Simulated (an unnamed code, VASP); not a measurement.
## NaH in VASP and in the unnamed code

```xyz
2
Lattice="4.7174 0.0000 0.0000 -2.3587 4.0854 0.0000 0.0000 0.0000 3.9878" Properties=species:S:1:pos:R:3 pbc="T T T"
Na    0.0000    0.0000    1.9939
H     0.0000    0.0000    0.0000
```

Alike in both runs: task relaxation of cell and atoms; functional PBE; k mesh 6 × 6 × 6; occupations gaussian, width 0.02 eV; no spin polarisation.

```csv
,VASP,unnamed code
version,VASP 6.6.1,unnamed code
potentials or method,"VASP PAW PBE potentials, release 64 (Na_sv, H)","scalar-relativistic, plane waves, PAW"
plane-wave cutoff (eV),1130,420
valence electrons in the cell,10,10
```

```csv
,VASP,unnamed code,unnamed code less VASP
"gap on the k mesh at the Fermi level, each at its own relaxed structure (eV)",3.09,3.37,+0.289
relaxed volume (Å³/atom),40.81,55.90,+15.092
relaxed length of the cell vector where the two differ most in proportion (Å),4.861,5.669,+0.8075
```

One of these differences is far larger than is usual between the two programs; its cause wasn't traced. The unnamed code's warnings: xc potential rough in thin density.

Time and hardware:

- unnamed code: 17 s of wall time on 1 thread of an Arm Neoverse V2, started by `dft run input.yaml --threads 1 --pin off --max-ram 2048MiB --backend cpu --events-out ev --progress --plain --runs-dir out`.

Each run was timed once on a shared host, so it is rough. The unnamed code's time covers its whole relaxation, of 10 steps. The unnamed code was a development build. These times show the scale of the cost.
